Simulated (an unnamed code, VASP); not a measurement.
## One calculation of ZnS, two programs

POSCAR

```
ZnS
1.0
    3.7970435223      0.0000000000      0.0000000000
   -1.8985217611      3.2883361495      0.0000000000
    0.0000000000      0.0000000000     12.4359706225
Zn S
4 4
Direct
    0.6666666667      0.3333333333      0.7500000000
    0.3333333333      0.6666666667      0.2500000000
    0.0000000000      0.0000000000      0.5000000000
    0.0000000000      0.0000000000      0.0000000000
    0.6666666667      0.3333333333      0.9375000000
    0.3333333333      0.6666666667      0.4375000000
    0.0000000000      0.0000000000      0.6875000000
    0.0000000000      0.0000000000      0.1875000000
```

File INCAR.step1:

```
SYSTEM = ZnS
  PREC = Accurate
  ENCUT = 520
  ISMEAR = -1
  SIGMA = 0.05
  LREAL = .FALSE.
  LASPH = .TRUE.
  NELM = 100
  NBANDS = 46
  GGA = PE
  ALGO = Normal
  EDIFF = 1E-4
  LWAVE = .TRUE.
  LCHARG = .FALSE.
```

The input INCAR.step2:

```
SYSTEM = ZnS
  PREC = Accurate
  ENCUT = 520
  EDIFF = 1E-6
  ISMEAR = -1
  SIGMA = 0.05
  LREAL = .FALSE.
  LASPH = .TRUE.
  NELM = 100
  ALGO = Normal
  ISIF = 2
  LWAVE = .FALSE.
  LCHARG = .TRUE.
  METAGGA = R2SCAN
  LMIXTAU = .TRUE.
  LELF = .TRUE.
  LVHAR = .TRUE.
  NBANDS = 46
  ISTART = 1
```

The input KPOINTS:

```
Automatic mesh
0
G
  8 8 3
  0 0 0
```

Contents of input.yaml:

```yaml
crystal:
  lattice:
    - [3.7970435223, 0.0, 0.0]
    - [-1.8985217611, 3.2883361495, 0.0]
    - [0.0, 0.0, 12.4359706225]
  atoms:
    - { symbol: Zn, position: [0.6666666667, 0.3333333333, 0.75] }
    - { symbol: Zn, position: [0.3333333333, 0.6666666667, 0.25] }
    - { symbol: Zn, position: [0.0, 0.0, 0.5] }
    - { symbol: Zn, position: [0.0, 0.0, 0.0] }
    - { symbol: S, position: [0.6666666667, 0.3333333333, 0.9375] }
    - { symbol: S, position: [0.3333333333, 0.6666666667, 0.4375] }
    - { symbol: S, position: [0.0, 0.0, 0.6875] }
    - { symbol: S, position: [0.0, 0.0, 0.1875] }
hamiltonian:
  xc: r2scan
  pseudopotentials: { kind: paw }
kpoints:
  mp_grid: { grid: [8, 8, 3] }
scf:
  occupations: { method: fermi_dirac, width: 0.05 }
output:
  forces: true
  stress: true
  eigenvalues: true
```

Alike in both runs: task single point; functional r2SCAN; k mesh 8 × 8 × 3; occupations fermi-dirac, width 0.05 eV; no spin polarisation.

```csv
,VASP,unnamed code
version,VASP 6.6.1,unnamed code
potentials or method,"VASP PAW PBE potentials, release 64 (Zn, S)",unnamed-code PAW
plane-wave cutoff (eV),520,500
valence electrons in the cell,72,72
```

VASP gave:

* gap on the k mesh at the Fermi level (eV): 2.79
* least direct gap on the mesh (eV): 2.79
* pressure (GPa): 0.7
* traceless stress, the component that is largest in VASP (GPa): -0.07
* rms of the force components (eV/Å): 0.015

Task: Estimate the unnamed code's values.

Result: gap on the k mesh at the Fermi level (eV): 2.78; least direct gap on the mesh (eV): 2.78; pressure (GPa): 0.7; traceless stress, the component that is largest in VASP (GPa): -0.10; rms of the force components (eV/Å): 0.016.

VASP's potentials were made for PBE, not for r2SCAN. Atom by atom the forces differ by 0.004 eV/Å (rms over components). With one functional, cell and mesh, what is left measures potentials, basis and numerics.

Noted on the unnamed code's run: odd divisions of the mesh miss points on the zone boundary, where band edges often lie, so the gap on the mesh can be too wide.

Time and hardware:

- unnamed code: 10 s of wall time on 2 threads of an Intel Xeon Platinum 8488C (Sapphire Rapids), started by `dft run input.yaml --threads 2 --pin off --max-ram 5120MiB --backend cpu --events-out ev --progress --plain --runs-dir out`.

Each run was timed once on a shared host, so it is rough. A time includes anything else that the run computed. The unnamed code was a development build.
